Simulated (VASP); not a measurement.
# CsAs2 (F-43m) in VASP: relaxation of cell and atoms with PBE

Aim: the relaxation of cell and atoms of CsAs2 with PBE.

All numbers are computed with VASP 6.6.1; they aren't measurements. Logs are shortened: lines on timing, memory, paths and dates and some standing lists are left out, and cuts for length are marked.

## (1) The cell of the first run

It takes space group F-43m (No. 216, cubic). Conventional cell: a = 7.180 Å, b = 7.180 Å, c = 7.180 Å, α = 90.00°, β = 90.00°, γ = 90.00°. Within 4.1 Å of Cs (site symmetry -43m) lie 10 As at 3.11 to 3.59 Å. As (site symmetry -43m) has 4 Cs at 3.11 Å and 4 As at 3.11 Å within 4.1 Å. As (site symmetry -43m) has 4 As at 3.11 Å and 6 Cs at 3.59 Å within 4.1 Å.

The cell was generated, and may not be a known phase.

## (2) Relaxation of cell and atoms, PBE

INCAR

```
PREC = Accurate ; ENCUT = 500
EDIFF = 1E-7 ; ISMEAR = 0
SIGMA = 0.1 ; LREAL = False
LASPH = True ; NELM = 120
ALGO = Normal ; ISIF = 3
LWAVE = False ; LCHARG = False
GGA = PE ; IBRION = 2
NSW = 90 ; EDIFFG = -0.04
GGA_COMPAT = False ; NELMIN = 4
```

KPOINTS

```
Automatic mesh
0
Gamma
  4 4 4
```

POSCAR

```
CsAs2
1.0
    0.0000000000      3.5901378700      3.5901378700
    3.5901378700      0.0000000000      3.5901378700
    3.5901378700      3.5901378700      0.0000000000
Cs As
1 2
Direct
    0.0000000000      0.0000000000      0.0000000000
    0.2500000000      0.2500000000      0.2500000000
    0.5000000000      0.5000000000      0.5000000000
```

Potentials or basis: VASP PAW PBE potentials, release 64 (Cs_sv, As).

The run is started by

```
cat potpaw_PBE.64/Cs_sv/POTCAR potpaw_PBE.64/As/POTCAR > POTCAR
mpirun -np 1 vasp_std > vasp.out
```

OUTCAR:

```text
PREC = Accurate
   ENCUT = 500
   EDIFF = 1E-7
   ISMEAR = 0
   LREAL = False
   LASPH = True
   NELM = 120
   ISIF = 3
   GGA = PE
   IBRION = 2
   NSW = 90
   EDIFFG = -0.04
   NELMIN = 4

 ion  position               nearest neighbor table
   1  0.000  0.000  0.000-
   2  0.250  0.250  0.250-
   3  0.500  0.500  0.500-

  LATTYP: Found a face centered cubic cell.
 ALAT       =     7.1802757400

  Lattice vectors:

 A1 = (   0.0000000000,   3.5901378700,   3.5901378700)
 A2 = (   3.5901378700,   0.0000000000,   3.5901378700)
 A3 = (   3.5901378700,   3.5901378700,   0.0000000000)

Analysis of symmetry for initial positions (statically):
=====================================================================
 Subroutine PRICEL returns:
 Original cell was already a primitive cell.

 Routine SETGRP: Setting up the symmetry group for a
 face centered cubic supercell.

 Subroutine GETGRP returns: Found 24 space group operations
 (whereof 24 operations were pure point group operations)
 out of a pool of 48 trial point group operations.

The static configuration has the point symmetry T_d .

Analysis of symmetry for dynamics (positions and initial velocities):
=====================================================================
 Subroutine PRICEL returns:
 Original cell was already a primitive cell.

 Routine SETGRP: Setting up the symmetry group for a
 face centered cubic supercell.

 Subroutine GETGRP returns: Found 24 space group operations
 (whereof 24 operations were pure point group operations)
 out of a pool of 48 trial point group operations.

The dynamic configuration has the point symmetry T_d .

 Subroutine INISYM returns: Found 24 space group operations
 (whereof 24 operations are pure point group operations),
 and found     1 'primitive' translations

----------------------------------------------------------------------------------------

                                     Primitive cell

  volume of cell :      92.5472

  direct lattice vectors                    reciprocal lattice vectors
     0.000000000  3.590137870  3.590137870    -0.139270417  0.139270417  0.139270417
     3.590137870  0.000000000  3.590137870     0.139270417 -0.139270417  0.139270417
     3.590137870  3.590137870  0.000000000     0.139270417  0.139270417 -0.139270417

  length of vectors
     5.077221667  5.077221667  5.077221667     0.241223439  0.241223439  0.241223439

  position of ions in fractional coordinates (direct lattice)
     0.000000000  0.000000000  0.000000000
     0.250000000  0.250000000  0.250000000
     0.500000000  0.500000000  0.500000000

  ion indices of the primitive-cell ions
   primitive index   ion index
                 1           1
                 2           2
                 3           3

----------------------------------------------------------------------------------------

 KPOINTS: Automatic mesh

Automatic generation of k-mesh.
 Grid dimensions read from file:
 generate k-points for:    4    4    4

 Generating k-lattice:

  Cartesian coordinates                     Fractional coordinates (reciprocal lattice)
    -0.034817604  0.034817604  0.034817604     0.250000000  0.000000000  0.000000000
     0.034817604 -0.034817604  0.034817604     0.000000000  0.250000000  0.000000000
     0.034817604  0.034817604 -0.034817604     0.000000000  0.000000000  0.250000000

  Length of vectors
     0.060305860  0.060305860  0.060305860

  Shift w.r.t. Gamma in fractional coordinates (k-lattice)
     0.000000000  0.000000000  0.000000000

 Subroutine IBZKPT returns following result:
 ===========================================

 Found      8 irreducible k-points:

 Following reciprocal coordinates:
            Coordinates               Weight
  0.000000  0.000000  0.000000      1.000000
  0.250000  0.000000  0.000000      8.000000
  0.500000  0.000000  0.000000      4.000000
  0.250000  0.250000  0.000000      6.000000
  0.500000  0.250000  0.000000     24.000000
 -0.250000  0.250000  0.000000     12.000000
  0.500000  0.500000  0.000000      3.000000
 -0.250000  0.500000  0.250000      6.000000
   k-points           NKPTS =      8   k-points in BZ     NKDIM =      8   number of bands    NBANDS=     13
   number of dos      NEDOS =    301   number of ions     NIONS =      3
   total plane-waves  NPLWV =  64000
   dimension x,y,z NGX =    40 NGY =   40 NGZ =   40
   dimension x,y,z NGXF=    80 NGYF=   80 NGZF=   80
   ions per type =               1   2
   NGX,Y,Z   is equivalent  to a cutoff of  13.10, 13.10, 13.10 a.u.
   NGXF,Y,Z  is equivalent  to a cutoff of  26.19, 26.19, 26.19 a.u.
 SYSTEM =  unknown system
   PREC   = accura    normal or accurate (medium, high low for compatibility)
   ISTART =      0    job   : 0-new  1-cont  2-samecut
   ICHARG =      2    charge: 1-file 2-atom 10-const
   ISPIN  =      1    spin polarized calculation?
   LNONCOLLINEAR =      F non collinear calculations
   LSORBIT =      F    spin-orbit coupling
   LASPH  =      T    aspherical Exc in radial PAW
   ENCUT  =  500.0 eV  36.75 Ry    6.06 a.u.   9.26  9.26  9.26*2*pi/ulx,y,z
   NELM   =    120;   NELMIN=  4; NELMDL= -5     # of ELM steps
   EDIFF  = 0.1E-06   stopping-criterion for ELM
   LREAL  =      F    real-space projection
   EDIFFG = -.4E-01   stopping-criterion for IOM
   NSW    =     90    number of steps for IOM
   IBRION =      2    ionic relax: 0-MD 1-quasi-New 2-CG
   NFREE  =      1    steps in history (QN), initial steepest desc. (CG)
   ISIF   =      3    stress and relaxation
   ISYM   =      2    0-nonsym 1-usesym 2-fastsym
   POTIM  = 0.5000    time-step for ionic-motion
   TEBEG  =    0.0;   TEEND  =   0.0 temperature during run
   PSTRESS=    0.0 pullay stress
   NELECT =      19.0000    total number of electrons
   NUPDOWN=      -1.0000    fix difference up-down
   EMIN   =  10.00;   EMAX   =-10.00  energy-range for DOS
   EFERMI =   0.00;   METHOD = LEGACY
   ISMEAR =     0;   SIGMA  =   0.10  broadening in eV -4-tet -1-fermi 0-gaus
   EFERMI_NEDOS =   21; number of points for ismear=-14 and -15
   IALGO  =     38    algorithm
   IMIX   =      4    mixing-type and parameters
     AMIX     =   0.40;   BMIX     =  1.00
     AMIX_MAG =   1.60;   BMIX_MAG =  1.00
  volume/ion in A,a.u.               =      30.85       208.18
  Fermi-wavevector in a.u.,A,eV,Ry     =   0.965765  1.825032 12.690188  0.932703
  Thomas-Fermi vector in A             =   2.095510
   LORBIT       =      0    0 simple, 1 ext, 2 COOP (PROOUT), +10 PAW based schemes
   GGA     = PE    functional components
   LHFCALC =     F    Hartree Fock is set to
   AEXX    =    0.0000 exact exchange contribution
   IVDW    =     0    specifies the selected vdW correction
   LEPSILON=     F    determine dielectric tensor
   LRPA    =     F    only Hartree local field effects (RPA)
 conjugate gradient relaxation of ions
 non-spin polarized calculation
 Gauss-broadening in eV      SIGMA  =   0.10
  energy-cutoff  :      500.00
  volume of cell :       92.55
 maximum number of plane-waves:      2397
 NGX is ok and might be reduce to    40

--------------------------------------- Ionic step        1  -------------------------------------------

 number of electron      19.0000001 magnetization

 Free energy of the ion-electron system (eV)
  ---------------------------------------------------
  ext. energy  EPLUGINS =         0.00000000
  ---------------------------------------------------
  free energy    TOTEN  =        -8.70522625 eV

  energy without entropy =       -8.68114965  energy(sigma->0) =       -8.69318795

------------------------ aborting loop because EDIFF is reached ----------------------------------------

  FORCE on cell =-STRESS in cart. coord.  units (eV):
  Direction    XX          YY          ZZ          XY          YZ          ZX
  --------------------------------------------------------------------------------------
  -------------------------------------------------------------------------------------
  Total        2.9799862      2.9799862      2.9799862      0.0000000     -0.0000000      0.0000000
  in kB       51.5895171     51.5895171     51.5895171      0.0000000     -0.0000000      0.0000000
  external PRESSURE =      51.5895171 kB  Pullay stress =       0.0000000 kB

 VOLUME and BASIS-vectors are now :
 -----------------------------------------------------------------------------
  energy-cutoff  :      500.00
  volume of cell :       92.55
      direct lattice vectors                 reciprocal lattice vectors
     0.000000000  3.590137870  3.590137870    -0.139270417  0.139270417  0.139270417
     3.590137870  0.000000000  3.590137870     0.139270417 -0.139270417  0.139270417
     3.590137870  3.590137870  0.000000000     0.139270417  0.139270417 -0.139270417
[... 38 lines left out ...]
 POSITION                                       TOTAL-FORCE (eV/Angst)
 -----------------------------------------------------------------------------------
      3.76218     -0.00000      3.76218        -0.000000     -0.000000     -0.000000
      1.88109      1.88109      1.88109        -0.000000     -0.000000     -0.000000
      3.76218      3.76218      3.76218         0.000000      0.000000      0.000000
 -----------------------------------------------------------------------------------
    total drift:                                0.000000      0.000000      0.000000

  FREE ENERGIE OF THE ION-ELECTRON SYSTEM (eV)
  ---------------------------------------------------
  free  energy   TOTEN  =        -8.9173394597 eV

  energy  without entropy=       -8.8947691044  energy(sigma->0) =       -8.90605428

--------------------------------------- Ionic step        3  -------------------------------------------

 number of electron      19.0000002 magnetization

 Free energy of the ion-electron system (eV)
  ---------------------------------------------------
  ext. energy  EPLUGINS =         0.00000000
  ---------------------------------------------------
  free energy    TOTEN  =        -8.91832697 eV

  energy without entropy =       -8.89575646  energy(sigma->0) =       -8.90704172

 E-fermi :   2.0514     XC(G=0):  -8.2708

 val. band max:        2.0280789205   @ k =   0.5000   0.2500   0.0000
 cond. band min:       2.3151382410   @ k =   0.2500   0.0000   0.0000
 fundamental gap:      0.2870593206
 Fermi energy:         2.0514358349

 k-point     1 :       0.0000    0.0000    0.0000
  band No.  band energies     occupation
      1     -19.3907      2.00000
      2      -9.0286      2.00000
      3      -6.5946      2.00000
      4      -6.3394      2.00000
      5      -6.3394      2.00000
      6      -6.3394      2.00000
      7       0.0873      2.00000
      8       0.0873      2.00000
      9       0.0873      2.00000
     10       2.0277      1.26340
     11       2.0277      1.26340
     12       2.0277      1.26340
     13       5.8770      0.00000

 k-point     2 :       0.2500    0.0000    0.0000
  band No.  band energies     occupation
      1     -19.3789      2.00000
      2      -9.0563      2.00000
      3      -7.0157      2.00000
      4      -6.3659      2.00000
      5      -6.3659      2.00000
      6      -6.0432      2.00000
      7      -0.0939      2.00000
      8      -0.0939      2.00000
      9       0.1662      2.00000
     10       2.3151      0.00019
     11       2.3151      0.00019
[... 118 lines left out ...]
 POSITION                                       TOTAL-FORCE (eV/Angst)
 -----------------------------------------------------------------------------------
      0.00000      0.00000      0.00000         0.000000      0.000000      0.000000
      1.88861      1.88861      1.88861        -0.000000     -0.000000     -0.000000
      3.77722      3.77722      3.77722        -0.000000     -0.000000     -0.000000
 -----------------------------------------------------------------------------------
    total drift:                               -0.000000     -0.000000      0.000000

  FREE ENERGIE OF THE ION-ELECTRON SYSTEM (eV)
  ---------------------------------------------------
  free  energy   TOTEN  =        -8.9183269718 eV

  energy  without entropy=       -8.8957564642  energy(sigma->0) =       -8.90704172

 reached required accuracy - stopping structural energy minimisation
```

Run time: 77 s. Hardware: 1 thread of Intel Xeon 8481C, shared host; peak memory 0.24 GiB.

What came out:

```yaml
Free_energy: -8.9183 eV
Relaxed_volume: 35.93 Å³/atom
Relaxed_cell: a = 5.342 Å, b = 5.342 Å, c = 5.342 Å, α = 60.00°, β = 60.00°, γ = 60.00°
Space_group_after_relaxing_to_0.1_Å: F-43m (No. 216)
Energy_gained_by_relaxing: 71.0 meV/atom
Ionic_steps: 3
Pressure_after_relaxing: 0.0 GPa
Band_gap_on_the_k_mesh: zero (an odd number of electrons rules out a gap without spin polarisation)
```

Step by step:
```tsv
step	energy change (eV)	largest force (eV/Å)	pressure (GPa)	volume (Å³)
1	0.0000	0.0000	5.16	92.55
2	-0.2121	0.0000	0.28	106.50
3	-0.2131	0.0000	-0.02	107.78
```

Final structure:
```yaml
crystal:
  lattice:
    - [0.00000, 3.77722, 3.77722]
    - [3.77722, 0.00000, 3.77722]
    - [3.77722, 3.77722, 0.00000]
  atoms:
    - { symbol: Cs, position: [0.00000, 0.00000, 0.00000] }
    - { symbol: As, position: [0.25000, 0.25000, 0.25000] }
    - { symbol: As, position: [0.50000, 0.50000, 0.50000] }
```

Levels at points of the mesh, in eV from the Fermi level:
```tsv
k point	band 6	band 7	band 8	band 9	band 10	band 11	band 12	band 13
(0.00, 0.00, 0.00)	-8.39	-1.96	-1.96	-1.96	-0.02	-0.02	-0.02	3.83
(0.50, 0.00, 0.00)	-7.80	-2.33	-2.33	-2.05	0.70	0.70	1.25	4.52
(0.50, 0.50, 0.00)	-7.69	-1.99	-1.99	-0.86	-0.65	1.46	1.46	3.67
```

Caveat: the k points lie up to 0.36 Å⁻¹ apart in the final cell, too coarse for converged energies and pressures of a metal; the volume moved by over 15 % at a fixed basis, so the end points are rough; spin-orbit coupling is left out, which moves the levels of the heavy elements; an odd number of electrons without spin polarisation forces a metal; a magnetic or distorted state may lie lower.

The gap in the log of VASP goes by the Fermi energy; the results here count the filled bands.